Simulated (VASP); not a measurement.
# Ge2TeO4 (I-4) in VASP: single point with PBE

Aim: the single point of Ge2TeO4 with PBE.

Everything below comes from runs of VASP 6.6.1. Logs are shortened: lines on timing, memory, paths and dates and some standing lists are left out, and cuts for length are marked.

## Step 1: The cell of the first run

The structure is tetragonal, space group I-4 (No. 82). Conventional cell: a = 5.616 Å, b = 5.616 Å, c = 7.910 Å, α = 90.00°, β = 90.00°, γ = 90.00°. Within 2.4 Å of Ge (site symmetry -4) lie 4 O at 1.81 Å. Ge (site symmetry -4) has 4 O at 1.82 Å within 2.4 Å. Within 3.8 Å of Te (site symmetry -4) lie 12 O at 2.80 to 3.79 Å and 4 Ge at 3.43 Å. O (site symmetry 1) has 2 Ge at 1.81 to 1.82 Å within 2.4 Å.

## Step 2: Single point, PBE

Contents of INCAR:

```
SYSTEM = Ge2TeO4
  PREC = Accurate
  ENCUT = 600
  EDIFF = 1E-6
  ISMEAR = 0
  SIGMA = 0.15
  LREAL = .False.
  LASPH = .True.
  NELM = 120
  ALGO = Normal
  ISIF = 2
  LWAVE = .False.
  LCHARG = .False.
  GGA = PE
  NBANDS = 38
  GGA_COMPAT = .False.
```

Contents of KPOINTS:

```
regular mesh
0
Gamma
  3 3 3
  0 0 0
```

Contents of POSCAR:

```
Ge2TeO4
1.0
   -2.8079179394      2.8079179394      3.9549586808
    2.8079179394     -2.8079179394      3.9549586808
    2.8079179394      2.8079179394     -3.9549586808
Ge Te O
2 1 4
Direct
    0.0000000000      0.0000000000      0.0000000000
    0.2500000000      0.7500000000      0.5000000000
    0.5000000000      0.5000000000      0.0000000000
    0.2245679339      0.8689241359      0.8513091596
    0.1310758641      0.9823850237      0.3556437979
    0.6267412257      0.7754320661      0.6443562021
    0.0176149763      0.3732587743      0.1486908404
```

Potentials or basis: VASP PAW PBE potentials, release 64 (Ge_d, Te, O).

On the command line:

```
$ cat potpaw_PBE.64/Ge_d/POTCAR potpaw_PBE.64/Te/POTCAR potpaw_PBE.64/O/POTCAR > POTCAR
$ mpirun -np 1 vasp_std > vasp.out
```

OUTCAR:

```text
SYSTEM = Ge2TeO4
   PREC = Accurate
   ENCUT = 600
   EDIFF = 1E-6
   ISMEAR = 0
   LREAL = .False.
   LASPH = .True.
   NELM = 120
   ISIF = 2
   GGA = PE

 ion  position               nearest neighbor table
   1  0.000  0.000  0.000-   5 1.81   6 1.81   4 1.81   7 1.81
   2  0.250  0.750  0.500-   6 1.82   4 1.82   7 1.82   5 1.82
   3  0.500  0.500  0.000-   7 2.80   4 2.80   5 2.80   6 2.80
   4  0.225  0.869  0.851-   1 1.81   2 1.82   3 2.80
   5  0.131  0.982  0.356-   1 1.81   2 1.82   3 2.80
   6  0.627  0.775  0.644-   1 1.81   2 1.82   3 2.80
   7  0.018  0.373  0.149-   1 1.81   2 1.82   3 2.80

  LATTYP: Found a body centered tetragonal cell.
 ALAT       =     5.6158358788
 C/A-ratio  =     1.4085022305

  Lattice vectors:

 A1 = (  -2.8079179394,   2.8079179394,   3.9549586808)
 A2 = (   2.8079179394,  -2.8079179394,   3.9549586808)
 A3 = (   2.8079179394,   2.8079179394,  -3.9549586808)

Analysis of symmetry for initial positions (statically):
=====================================================================
 Subroutine PRICEL returns:
 Original cell was already a primitive cell.

 Routine SETGRP: Setting up the symmetry group for a
 body centered tetragonal supercell.

 Subroutine GETGRP returns: Found  4 space group operations
 (whereof  4 operations were pure point group operations)
 out of a pool of 16 trial point group operations.

The static configuration has the point symmetry S_4 .

Analysis of symmetry for dynamics (positions and initial velocities):
=====================================================================
 Subroutine PRICEL returns:
 Original cell was already a primitive cell.

 Routine SETGRP: Setting up the symmetry group for a
 body centered tetragonal supercell.

 Subroutine GETGRP returns: Found  4 space group operations
 (whereof  4 operations were pure point group operations)
 out of a pool of 16 trial point group operations.

The dynamic configuration has the point symmetry S_4 .

 Subroutine INISYM returns: Found  4 space group operations
 (whereof  4 operations are pure point group operations),
 and found     1 'primitive' translations

----------------------------------------------------------------------------------------

                                     Primitive cell

  volume of cell :     124.7300

  direct lattice vectors                    reciprocal lattice vectors
    -2.807917939  2.807917939  3.954958681     0.000000000  0.178067882  0.126423571
     2.807917939 -2.807917939  3.954958681     0.178067882  0.000000000  0.126423571
     2.807917939  2.807917939 -3.954958681     0.178067882  0.178067882  0.000000000

  length of vectors
     5.604507514  5.604507514  5.604507514     0.218382897  0.218382897  0.251826014

  position of ions in fractional coordinates (direct lattice)
     0.000000000  0.000000000  0.000000000
     0.250000000  0.750000000  0.500000000
     0.500000000  0.500000000  0.000000000
     0.224567934  0.868924136  0.851309160
     0.131075864  0.982385024  0.355643798
     0.626741226  0.775432066  0.644356202
     0.017614976  0.373258774  0.148690840

  ion indices of the primitive-cell ions
   primitive index   ion index
                 1           1
                 2           2
                 3           3
                 4           4
                 5           5
                 6           6
                 7           7

----------------------------------------------------------------------------------------

 KPOINTS: regular mesh

Automatic generation of k-mesh.
 Grid dimensions read from file:
 generate k-points for:    3    3    3

 Generating k-lattice:

  Cartesian coordinates                     Fractional coordinates (reciprocal lattice)
     0.000000000  0.059355961  0.042141190     0.333333333 -0.000000000  0.000000000
     0.059355961  0.000000000  0.042141190    -0.000000000  0.333333333  0.000000000
     0.059355961  0.059355961  0.000000000     0.000000000  0.000000000  0.333333333

  Length of vectors
     0.072794299  0.072794299  0.083942005

  Shift w.r.t. Gamma in fractional coordinates (k-lattice)
     0.000000000  0.000000000  0.000000000

 Subroutine IBZKPT returns following result:
 ===========================================

 Found      6 irreducible k-points:

 Following reciprocal coordinates:
            Coordinates               Weight
  0.000000  0.000000  0.000000      1.000000
  0.333333 -0.000000  0.000000      8.000000
  0.333333  0.333333  0.000000      8.000000
 -0.333333  0.333333  0.000000      4.000000
 -0.333333  0.333333  0.333333      4.000000
 -0.333333 -0.333333  0.333333      2.000000
   k-points           NKPTS =      6   k-points in BZ     NKDIM =      6   number of bands    NBANDS=     38
   number of dos      NEDOS =    301   number of ions     NIONS =      7
   total plane-waves  NPLWV = 110592
   dimension x,y,z NGX =    48 NGY =   48 NGZ =   48
   dimension x,y,z NGXF=    96 NGYF=   96 NGZF=   96
   ions per type =               2   1   4
   NGX,Y,Z   is equivalent  to a cutoff of  14.24, 14.24, 14.24 a.u.
   NGXF,Y,Z  is equivalent  to a cutoff of  28.48, 28.48, 28.48 a.u.
 SYSTEM =  Ge2TeO4
   PREC   = accura    normal or accurate (medium, high low for compatibility)
   ISTART =      0    job   : 0-new  1-cont  2-samecut
   ICHARG =      2    charge: 1-file 2-atom 10-const
   ISPIN  =      1    spin polarized calculation?
   LNONCOLLINEAR =      F non collinear calculations
   LSORBIT =      F    spin-orbit coupling
   LASPH  =      T    aspherical Exc in radial PAW
   ENCUT  =  600.0 eV  44.10 Ry    6.64 a.u.  11.19 11.19 11.19*2*pi/ulx,y,z
   NELM   =    120;   NELMIN=  2; NELMDL= -5     # of ELM steps
   EDIFF  = 0.1E-05   stopping-criterion for ELM
   LREAL  =      F    real-space projection
[... 7 lines left out ...]
   TEBEG  =    0.0;   TEEND  =   0.0 temperature during run
   PSTRESS=    0.0 pullay stress
   NELECT =      58.0000    total number of electrons
   NUPDOWN=      -1.0000    fix difference up-down
   EMIN   =  10.00;   EMAX   =-10.00  energy-range for DOS
   EFERMI =   0.00;   METHOD = LEGACY
   ISMEAR =     0;   SIGMA  =   0.15  broadening in eV -4-tet -1-fermi 0-gaus
   EFERMI_NEDOS =   21; number of points for ismear=-14 and -15
   IALGO  =     38    algorithm
   IMIX   =      4    mixing-type and parameters
     AMIX     =   0.40;   BMIX     =  1.00
     AMIX_MAG =   1.60;   BMIX_MAG =  1.00
  volume/ion in A,a.u.               =      17.82       120.25
  Fermi-wavevector in a.u.,A,eV,Ry     =   1.268315  2.396768 21.886655  1.608624
  Thomas-Fermi vector in A             =   2.401417
   LORBIT       =      0    0 simple, 1 ext, 2 COOP (PROOUT), +10 PAW based schemes
   GGA     = PE    functional components
   LHFCALC =     F    Hartree Fock is set to
   AEXX    =    0.0000 exact exchange contribution
   IVDW    =     0    specifies the selected vdW correction
   LEPSILON=     F    determine dielectric tensor
   LRPA    =     F    only Hartree local field effects (RPA)
 non-spin polarized calculation
 Gauss-broadening in eV      SIGMA  =   0.15
  energy-cutoff  :      600.00
  volume of cell :      124.73
 maximum number of plane-waves:      4186
 NGX is ok and might be reduce to    48

 number of electron      57.9999981 magnetization

 Free energy of the ion-electron system (eV)
  ---------------------------------------------------
  ext. energy  EPLUGINS =         0.00000000
  ---------------------------------------------------
  free energy    TOTEN  =       -38.04943952 eV

  energy without entropy =      -37.97226796  energy(sigma->0) =      -38.01085374

 E-fermi :   3.6263     XC(G=0):  -9.1261

 val. band max:        3.5804898414   @ k =  -0.3333  -0.3333   0.3333
 cond. band min:       3.7285766730   @ k =  -0.3333   0.3333   0.3333
 fundamental gap:      0.1480868315
 Fermi energy:         3.6263291050

 k-point     1 :       0.0000    0.0000    0.0000
  band No.  band energies     occupation
      1     -22.6525      2.00000
      2     -22.6339      2.00000
      3     -22.6339      2.00000
      4     -22.4763      2.00000
      5     -22.4532      2.00000
      6     -22.4532      2.00000
[... 30 lines left out ...]
     37      10.6988      0.00000
     38      10.7108      0.00000

 k-point     2 :       0.3333   -0.0000    0.0000
  band No.  band energies     occupation
      1     -22.6484      2.00000
      2     -22.6347      2.00000
      3     -22.6205      2.00000
      4     -22.4897      2.00000
      5     -22.4642      2.00000
      6     -22.4519      2.00000
[... 30 lines left out ...]
     37      10.7833      0.00000
     38      11.2574      0.00000

 k-point     3 :       0.3333    0.3333    0.0000
  band No.  band energies     occupation
      1     -22.6475      2.00000
      2     -22.6400      2.00000
      3     -22.6004      2.00000
      4     -22.5066      2.00000
      5     -22.4652      2.00000
      6     -22.4553      2.00000
[... 30 lines left out ...]
     37      10.4922      0.00000
     38      10.8591      0.00000

 k-point     4 :      -0.3333    0.3333    0.0000
  band No.  band energies     occupation
      1     -22.6509      2.00000
      2     -22.6391      2.00000
      3     -22.6080      2.00000
      4     -22.4880      2.00000
      5     -22.4721      2.00000
      6     -22.4556      2.00000
[... 30 lines left out ...]
     37      10.6875      0.00000
     38      11.0474      0.00000

 k-point     5 :      -0.3333    0.3333    0.3333
  band No.  band energies     occupation
      1     -22.6442      2.00000
      2     -22.6354      2.00000
      3     -22.6040      2.00000
      4     -22.5194      2.00000
      5     -22.4584      2.00000
      6     -22.4503      2.00000
[... 30 lines left out ...]
     37      10.5940      0.00000
     38      10.9494      0.00000

 k-point     6 :      -0.3333   -0.3333    0.3333
  band No.  band energies     occupation
      1     -22.6355      2.00000
      2     -22.6355      2.00000
      3     -22.6200      2.00000
      4     -22.5157      2.00000
      5     -22.4504      2.00000
      6     -22.4504      2.00000
[... 30 lines left out ...]
     37      11.0782      0.00000
     38      11.4739      0.00000

------------------------ aborting loop because EDIFF is reached ----------------------------------------

  FORCE on cell =-STRESS in cart. coord.  units (eV):
  Direction    XX          YY          ZZ          XY          YZ          ZX
  --------------------------------------------------------------------------------------
  -------------------------------------------------------------------------------------
  Total        0.2135649      0.2135649      0.2425255     -0.0000000      0.0000000      0.0000000
  in kB        2.7432766      2.7432766      3.1152807     -0.0000004      0.0000000      0.0000000
  external PRESSURE =       2.8672780 kB  Pullay stress =       0.0000000 kB

 VOLUME and BASIS-vectors are now :
 -----------------------------------------------------------------------------
  energy-cutoff  :      600.00
  volume of cell :      124.73
      direct lattice vectors                 reciprocal lattice vectors
    -2.807917939  2.807917939  3.954958681     0.000000000  0.178067882  0.126423571
     2.807917939 -2.807917939  3.954958681     0.178067882  0.000000000  0.126423571
     2.807917939  2.807917939 -3.954958681     0.178067882  0.178067882  0.000000000

 POSITION                                       TOTAL-FORCE (eV/Angst)
 -----------------------------------------------------------------------------------
      0.00000      0.00000      0.00000         0.000000      0.000000     -0.000000
      2.80792     -0.00000      1.97748         0.000000      0.000000     -0.000000
      0.00000      0.00000      3.95496         0.000000      0.000000     -0.000000
      4.19971      0.58111      0.95782        -0.028245     -0.027999     -0.040177
      3.38902     -1.39179      2.99714        -0.027999      0.028245      0.040177
      2.22681      1.39179      2.99714         0.027999     -0.028245      0.040177
      1.41613     -0.58111      0.95782         0.028245      0.027999     -0.040177
 -----------------------------------------------------------------------------------
    total drift:                               -0.000000      0.000002      0.000001

  FREE ENERGIE OF THE ION-ELECTRON SYSTEM (eV)
  ---------------------------------------------------
  free  energy   TOTEN  =       -38.0494395190 eV

  energy  without entropy=      -37.9722679573  energy(sigma->0) =      -38.01085374
```

Run time: 60 s. Hardware: 1 thread of Intel Xeon 8481C, shared host; peak memory 0.33 GiB.

Results:

```yaml
Free_energy: -38.0494 eV
Pressure: 0.3 GPa
Largest_force: 0.057 eV/Å
Band_gap_on_the_k_mesh: zero (filled and empty bands touch)
```

Forces on the atoms (eV/Å):
```
Ge   0.000  0.000  0.000
Ge   0.000  0.000  0.000
Te   0.000  0.000  0.000
O   -0.028 -0.028 -0.040
O   -0.028  0.028  0.040
O    0.028 -0.028  0.040
O    0.028  0.028 -0.040
```

Levels at points of the mesh, in eV from the Fermi level:
```
           k point  band 25  band 26  band 27  band 28  band 29  band 30  band 31  band 32  band 33  band 34
(0.00, 0.00, 0.00)    -3.91    -3.51    -3.51    -0.46    -0.13     0.23     0.23     4.19     5.31     5.31
```

Caveat: the k points lie up to 0.46 Å⁻¹ apart; spin-orbit coupling is left out, which moves the levels of the heavy elements.

The gap in the log of VASP goes by the Fermi energy; the results here count the filled bands.